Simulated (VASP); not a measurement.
Input of a VASP 6.6.1 run:

Contents of INCAR:

```
SYSTEM = HfH3
PREC = Accurate
ENCUT = 520
EDIFF = 1E-7
ISMEAR = 1
SIGMA = 0.05
LREAL = .FALSE.
LASPH = .TRUE.
NELM = 80
ALGO = Normal
ISIF = 2
LWAVE = .FALSE.
LCHARG = .TRUE.
GGA = PS
LELF = .TRUE.
LVHAR = .TRUE.
NBANDS = 23
```

The input KPOINTS:

```
Automatic mesh
0
G
  2 2 3
  0 0 0
```

File POSCAR:

```
HfH3
1.0
    4.7492681100      0.0000000000      0.0000000000
   -2.3746340600      4.1129868400      0.0000000000
    0.0000000000      0.0000000000      3.2032700000
Hf H
2 6
Direct
    0.6663626620      0.3324314065      0.2494937985
    0.3336038445      0.6674174041      0.7506972562
    0.3650125206      0.1857239106      0.7415637770
    0.8201905342      0.1783039987      0.7259016567
    0.8225382569      0.6624686891      0.7605362645
    0.6339725134      0.8125885470      0.2711510425
    0.1876866593      0.8241127754      0.2273676587
    0.1765092054      0.3635720361      0.2396176407
```

Potentials or basis: VASP PAW PBE potentials, release 64 (Hf_pv, H).

The run is started by

```console
$ cat potpaw_PBE.64/Hf_pv/POTCAR potpaw_PBE.64/H/POTCAR > POTCAR
$ mpirun -np 1 vasp_std > vasp.out
```

(1) What does it give for the band gap on the k mesh?

(2) What does it give for the largest force?

Results:

(1) zero (band 13 reaches 6.10 eV, above the bottom of band 14 at 3.63 eV).

(2) 0.475 eV/Å.

Caveat: the k points lie up to 0.76 Å⁻¹ apart; the PAW data sets were made with another functional, which shifts forces and pressure a little; spin-orbit coupling is left out, which moves the levels of the heavy elements.

Cost: the PBEsol single point behind this (8 atoms in its input) took 14 s of wall time on one MPI rank of AMD EPYC 7R13 (Zen 3). The host was shared, so the time is rough.
